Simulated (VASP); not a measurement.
# ZnSe (F-43m) in VASP: single point with PBE

Aim: the single point of ZnSe with PBE.

Everything below comes from runs of VASP 6.6.1. Logs are shortened: lines on timing, memory, paths and dates and some standing lists are left out, and cuts for length are marked.

## 1. The cell of the first run

Symmetry: F-43m, No. 216, cubic system. The conventional cell has a = 5.733 Å, b = 5.733 Å, c = 5.733 Å, α = 90.00°, β = 90.00°, γ = 90.00°. Zn (site symmetry -43m) has 4 Se at 2.48 Å within 3.3 Å. Se (site symmetry -43m) has 4 Zn at 2.48 Å within 3.3 Å.

## 2. Single point, PBE

INCAR reads:

```
  PREC = Accurate
  ENCUT = 500
  EDIFF = 1E-6
  ISMEAR = 0
  SIGMA = 0.02
  LREAL = False
  LASPH = True
  NELM = 120
  ALGO = Normal
  ISIF = 2
  LWAVE = False
  LCHARG = False
  GGA = PE
  NBANDS = 16
  GGA_COMPAT = False
```

KPOINTS reads:

```
regular mesh
0
Gamma
  8 8 8
```

POSCAR reads:

```
ZnSe
1.0
    0.0000000000      2.8664716555      2.8664716555
    2.8664716555      0.0000000000      2.8664716555
    2.8664716555      2.8664716555      0.0000000000
Zn Se
1 1
Direct
    0.0000000000      0.0000000000      0.0000000000
    0.2500000000      0.2500000000      0.2500000000
```

Potentials or basis: VASP PAW PBE potentials, release 64 (Zn, Se).

Launch:

```bash
$ cat potpaw_PBE.64/Zn/POTCAR potpaw_PBE.64/Se/POTCAR > POTCAR
$ mpirun -np 1 vasp_std > vasp.out
```

OUTCAR:

```text
PREC = Accurate
   ENCUT = 500
   EDIFF = 1E-6
   ISMEAR = 0
   LREAL = False
   LASPH = True
   NELM = 120
   ISIF = 2
   GGA = PE

 ion  position               nearest neighbor table
   1  0.000  0.000  0.000-   2 2.48   2 2.48   2 2.48   2 2.48
   2  0.250  0.250  0.250-   1 2.48   1 2.48   1 2.48   1 2.48

  LATTYP: Found a face centered cubic cell.
 ALAT       =     5.7329433110

  Lattice vectors:

 A1 = (   0.0000000000,   2.8664716555,   2.8664716555)
 A2 = (   2.8664716555,   0.0000000000,   2.8664716555)
 A3 = (   2.8664716555,   2.8664716555,   0.0000000000)

Analysis of symmetry for initial positions (statically):
=====================================================================
 Subroutine PRICEL returns:
 Original cell was already a primitive cell.

 Routine SETGRP: Setting up the symmetry group for a
 face centered cubic supercell.

 Subroutine GETGRP returns: Found 24 space group operations
 (whereof 24 operations were pure point group operations)
 out of a pool of 48 trial point group operations.

The static configuration has the point symmetry T_d .

Analysis of symmetry for dynamics (positions and initial velocities):
=====================================================================
 Subroutine PRICEL returns:
 Original cell was already a primitive cell.

 Routine SETGRP: Setting up the symmetry group for a
 face centered cubic supercell.

 Subroutine GETGRP returns: Found 24 space group operations
 (whereof 24 operations were pure point group operations)
 out of a pool of 48 trial point group operations.

The dynamic configuration has the point symmetry T_d .

 Subroutine INISYM returns: Found 24 space group operations
 (whereof 24 operations are pure point group operations),
 and found     1 'primitive' translations

----------------------------------------------------------------------------------------

                                     Primitive cell

  volume of cell :      47.1056

  direct lattice vectors                    reciprocal lattice vectors
     0.000000000  2.866471655  2.866471655    -0.174430471  0.174430471  0.174430471
     2.866471655  0.000000000  2.866471655     0.174430471 -0.174430471  0.174430471
     2.866471655  2.866471655  0.000000000     0.174430471  0.174430471 -0.174430471

  length of vectors
     4.053803091  4.053803091  4.053803091     0.302122438  0.302122438  0.302122438

  position of ions in fractional coordinates (direct lattice)
     0.000000000  0.000000000  0.000000000
     0.250000000  0.250000000  0.250000000

  ion indices of the primitive-cell ions
   primitive index   ion index
                 1           1
                 2           2

----------------------------------------------------------------------------------------

 KPOINTS: regular mesh

Automatic generation of k-mesh.
 Grid dimensions read from file:
 generate k-points for:    8    8    8

 Generating k-lattice:

  Cartesian coordinates                     Fractional coordinates (reciprocal lattice)
    -0.021803809  0.021803809  0.021803809     0.125000000  0.000000000  0.000000000
     0.021803809 -0.021803809  0.021803809     0.000000000  0.125000000  0.000000000
     0.021803809  0.021803809 -0.021803809     0.000000000  0.000000000  0.125000000

  Length of vectors
     0.037765305  0.037765305  0.037765305

  Shift w.r.t. Gamma in fractional coordinates (k-lattice)
     0.000000000  0.000000000  0.000000000

 Subroutine IBZKPT returns following result:
 ===========================================

 Found     29 irreducible k-points:

 Following reciprocal coordinates:
            Coordinates               Weight
  0.000000  0.000000  0.000000      1.000000
  0.125000  0.000000  0.000000      8.000000
  0.250000  0.000000  0.000000      8.000000
  0.375000  0.000000  0.000000      8.000000
  0.500000  0.000000  0.000000      4.000000
  0.125000  0.125000  0.000000      6.000000
[... 16 lines left out ...]
  0.500000  0.250000  0.125000     48.000000
 -0.375000  0.250000  0.125000     24.000000
 [... further k-points ...]
   k-points           NKPTS =     29   k-points in BZ     NKDIM =     29   number of bands    NBANDS=     16
   number of dos      NEDOS =    301   number of ions     NIONS =      2
   total plane-waves  NPLWV =  27000
   dimension x,y,z NGX =    30 NGY =   30 NGZ =   30
   dimension x,y,z NGXF=    60 NGYF=   60 NGZF=   60
   ions per type =               1   1
   NGX,Y,Z   is equivalent  to a cutoff of  12.30, 12.30, 12.30 a.u.
   NGXF,Y,Z  is equivalent  to a cutoff of  24.61, 24.61, 24.61 a.u.
 SYSTEM =  unknown system
   PREC   = accura    normal or accurate (medium, high low for compatibility)
   ISTART =      0    job   : 0-new  1-cont  2-samecut
   ICHARG =      2    charge: 1-file 2-atom 10-const
   ISPIN  =      1    spin polarized calculation?
   LNONCOLLINEAR =      F non collinear calculations
   LSORBIT =      F    spin-orbit coupling
   LASPH  =      T    aspherical Exc in radial PAW
   ENCUT  =  500.0 eV  36.75 Ry    6.06 a.u.   7.39  7.39  7.39*2*pi/ulx,y,z
   NELM   =    120;   NELMIN=  2; NELMDL= -5     # of ELM steps
   EDIFF  = 0.1E-05   stopping-criterion for ELM
   LREAL  =      F    real-space projection
   EDIFFG = 0.1E-04   stopping-criterion for IOM
   NSW    =      0    number of steps for IOM
   IBRION =     -1    ionic relax: 0-MD 1-quasi-New 2-CG
   NFREE  =      0    steps in history (QN), initial steepest desc. (CG)
   ISIF   =      2    stress and relaxation
   ISYM   =      2    0-nonsym 1-usesym 2-fastsym
   POTIM  = 0.5000    time-step for ionic-motion
   TEBEG  =    0.0;   TEEND  =   0.0 temperature during run
   PSTRESS=    0.0 pullay stress
   NELECT =      18.0000    total number of electrons
   NUPDOWN=      -1.0000    fix difference up-down
   EMIN   =  10.00;   EMAX   =-10.00  energy-range for DOS
   EFERMI =   0.00;   METHOD = LEGACY
   ISMEAR =     0;   SIGMA  =   0.02  broadening in eV -4-tet -1-fermi 0-gaus
   EFERMI_NEDOS =   21; number of points for ismear=-14 and -15
   IALGO  =     38    algorithm
   IMIX   =      4    mixing-type and parameters
     AMIX     =   0.40;   BMIX     =  1.00
     AMIX_MAG =   1.60;   BMIX_MAG =  1.00
  volume/ion in A,a.u.               =      23.55       158.94
  Fermi-wavevector in a.u.,A,eV,Ry     =   1.187977  2.244951 19.201756  1.411289
  Thomas-Fermi vector in A             =   2.324117
   LORBIT       =      0    0 simple, 1 ext, 2 COOP (PROOUT), +10 PAW based schemes
   GGA     = PE    functional components
   LHFCALC =     F    Hartree Fock is set to
   AEXX    =    0.0000 exact exchange contribution
   IVDW    =     0    specifies the selected vdW correction
   LEPSILON=     F    determine dielectric tensor
   LRPA    =     F    only Hartree local field effects (RPA)
 non-spin polarized calculation
 Gauss-broadening in eV      SIGMA  =   0.02
  energy-cutoff  :      500.00
  volume of cell :       47.11
 maximum number of plane-waves:      1243
 NGX is ok and might be reduce to    30

 number of electron      18.0000017 magnetization

 Free energy of the ion-electron system (eV)
  ---------------------------------------------------
  ext. energy  EPLUGINS =         0.00000000
  ---------------------------------------------------
  free energy    TOTEN  =        -6.03233367 eV

  energy without entropy =       -6.03233367  energy(sigma->0) =       -6.03233367

 E-fermi :   1.4100     XC(G=0):  -9.1655

 val. band max:        1.3243260282   @ k =   0.0000   0.0000   0.0000
 cond. band min:       2.4776099370   @ k =   0.0000   0.0000   0.0000
 fundamental gap:      1.1532839088
 Fermi energy:         1.4099838935

 k-point     1 :       0.0000    0.0000    0.0000
  band No.  band energies     occupation
      1     -11.7202      2.00000
      2      -5.1026      2.00000
      3      -5.1026      2.00000
      4      -5.1026      2.00000
      5      -4.7633      2.00000
      6      -4.7633      2.00000
[... 8 lines left out ...]
     15      12.7125      0.00000
     16      12.7125      0.00000

 k-point     2 :       0.1250    0.0000    0.0000
  band No.  band energies     occupation
      1     -11.6261      2.00000
      2      -5.0937      2.00000
      3      -5.0880      2.00000
      4      -5.0880      2.00000
      5      -4.7645      2.00000
      6      -4.7645      2.00000
[... 8 lines left out ...]
     15      11.9588      0.00000
     16      11.9789      0.00000

 k-point     3 :       0.2500    0.0000    0.0000
  band No.  band energies     occupation
      1     -11.3827      2.00000
      2      -5.0558      2.00000
      3      -5.0558      2.00000
      4      -5.0355      2.00000
      5      -4.7631      2.00000
      6      -4.7631      2.00000
[... 8 lines left out ...]
     15      11.7229      0.00000
     16      11.9809      0.00000

 k-point     4 :       0.3750    0.0000    0.0000
  band No.  band energies     occupation
      1     -11.1112      2.00000
      2      -5.0299      2.00000
      3      -5.0299      2.00000
      4      -4.8489      2.00000
      5      -4.7534      2.00000
      6      -4.7534      2.00000
[... 8 lines left out ...]
     15      12.7906      0.00000
     16      12.7906      0.00000

 k-point     5 :       0.5000    0.0000    0.0000
  band No.  band energies     occupation
      1     -10.9886      2.00000
      2      -5.0215      2.00000
      3      -5.0215      2.00000
      4      -4.7465      2.00000
      5      -4.7465      2.00000
      6      -4.6166      2.00000
[... 8 lines left out ...]
     15      14.2888      0.00000
     16      14.2888      0.00000

 k-point     6 :       0.1250    0.1250    0.0000
  band No.  band energies     occupation
      1     -11.5947      2.00000
      2      -5.1072      2.00000
      3      -5.0748      2.00000
      4      -5.0748      2.00000
      5      -4.7735      2.00000
      6      -4.7568      2.00000
[... 8 lines left out ...]
     15      12.4035      0.00000
     16      12.9298      0.00000

 k-point     7 :       0.2500    0.1250    0.0000
  band No.  band energies     occupation
      1     -11.4004      2.00000
      2      -5.0877      2.00000
      3      -5.0407      2.00000
      4      -5.0355      2.00000
      5      -4.7781      2.00000
      6      -4.7510      2.00000
[... 8 lines left out ...]
     15      12.7953      0.00000
     16      13.3068      0.00000

 k-point     8 :       0.3750    0.1250    0.0000
  band No.  band energies     occupation
      1     -11.1345      2.00000
      2      -5.0396      2.00000
      3      -5.0105      2.00000
      4      -4.9267      2.00000
      5      -4.7595      2.00000
      6      -4.7444      2.00000
[... 8 lines left out ...]
     15      12.9898      0.00000
     16      13.5159      0.00000

 k-point     9 :       0.5000    0.1250    0.0000
  band No.  band energies     occupation
      1     -10.9559      2.00000
      2      -5.0194      2.00000
      3      -5.0000      2.00000
      4      -4.7822      2.00000
      5      -4.7447      2.00000
      6      -4.6299      2.00000
[... 8 lines left out ...]
     15      13.5953      0.00000
     16      14.3059      0.00000
[... 172 lines left out ...]
 k-point    19 :       0.5000    0.3750    0.0000
  band No.  band energies     occupation
      1     -10.7811      2.00000
      2      -5.0374      2.00000
      3      -4.8922      2.00000
      4      -4.8758      2.00000
      5      -4.7269      2.00000
      6      -4.6104      2.00000
[... 8 lines left out ...]
     15      14.8028      0.00000
     16      15.3827      0.00000

 k-point    20 :      -0.3750    0.3750    0.0000
  band No.  band energies     occupation
      1     -10.7597      2.00000
      2      -5.0118      2.00000
      3      -4.9104      2.00000
      4      -4.8306      2.00000
      5      -4.7434      2.00000
      6      -4.5210      2.00000
[... 8 lines left out ...]
     15      13.2345      0.00000
     16      16.3846      0.00000

 k-point    21 :       0.5000    0.5000    0.0000
  band No.  band energies     occupation
      1     -10.7408      2.00000
      2      -5.0538      2.00000
      3      -4.8707      2.00000
      4      -4.8707      2.00000
      5      -4.7191      2.00000
      6      -4.5965      2.00000
[... 8 lines left out ...]
     15      15.1510      0.00000
     16      15.5957      0.00000

 k-point    22 :       0.3750    0.2500    0.1250
  band No.  band energies     occupation
      1     -11.1929      2.00000
      2      -5.0550      2.00000
      3      -5.0075      2.00000
      4      -4.9782      2.00000
      5      -4.7754      2.00000
      6      -4.7406      2.00000
[... 8 lines left out ...]
     15      13.4692      0.00000
     16      14.5832      0.00000

 k-point    23 :       0.5000    0.2500    0.1250
  band No.  band energies     occupation
      1     -10.9668      2.00000
      2      -5.0113      2.00000
      3      -4.9849      2.00000
      4      -4.8562      2.00000
      5      -4.7514      2.00000
      6      -4.6997      2.00000
[... 8 lines left out ...]
     15      13.7610      0.00000
     16      14.8811      0.00000

 k-point    24 :      -0.3750    0.2500    0.1250
  band No.  band energies     occupation
      1     -10.8667      2.00000
      2      -5.0043      2.00000
      3      -4.9723      2.00000
      4      -4.7902      2.00000
      5      -4.7563      2.00000
      6      -4.5698      2.00000
[... 8 lines left out ...]
     15      13.9454      0.00000
     16      14.7362      0.00000

 [... further k-points ...]

------------------------ aborting loop because EDIFF is reached ----------------------------------------

  FORCE on cell =-STRESS in cart. coord.  units (eV):
  Direction    XX          YY          ZZ          XY          YZ          ZX
  --------------------------------------------------------------------------------------
  -------------------------------------------------------------------------------------
  Total        0.0593406      0.0593406      0.0593406      0.0000000     -0.0000000      0.0000000
  in kB        2.0183171      2.0183171      2.0183171      0.0000000     -0.0000000      0.0000000
  external PRESSURE =       2.0183171 kB  Pullay stress =       0.0000000 kB

 VOLUME and BASIS-vectors are now :
 -----------------------------------------------------------------------------
  energy-cutoff  :      500.00
  volume of cell :       47.11
      direct lattice vectors                 reciprocal lattice vectors
     0.000000000  2.866471655  2.866471655    -0.174430471  0.174430471  0.174430471
     2.866471655  0.000000000  2.866471655     0.174430471 -0.174430471  0.174430471
     2.866471655  2.866471655  0.000000000     0.174430471  0.174430471 -0.174430471

 POSITION                                       TOTAL-FORCE (eV/Angst)
 -----------------------------------------------------------------------------------
      0.00000      0.00000      0.00000         0.000000      0.000000      0.000000
      1.43324      1.43324      1.43324        -0.000000     -0.000000     -0.000000
 -----------------------------------------------------------------------------------
    total drift:                               -0.000000     -0.000000     -0.000001

  FREE ENERGIE OF THE ION-ELECTRON SYSTEM (eV)
  ---------------------------------------------------
  free  energy   TOTEN  =        -6.0323336662 eV

  energy  without entropy=       -6.0323336662  energy(sigma->0) =       -6.03233367
```

Wall time 21 s (1 thread of Intel Xeon (Emerald Rapids), shared host); peak memory 0.18 GiB.

What came out:

```yaml
Free_energy: -6.0323 eV
Pressure: 0.2 GPa
Band_gap_on_the_k_mesh: 1.15 eV
```
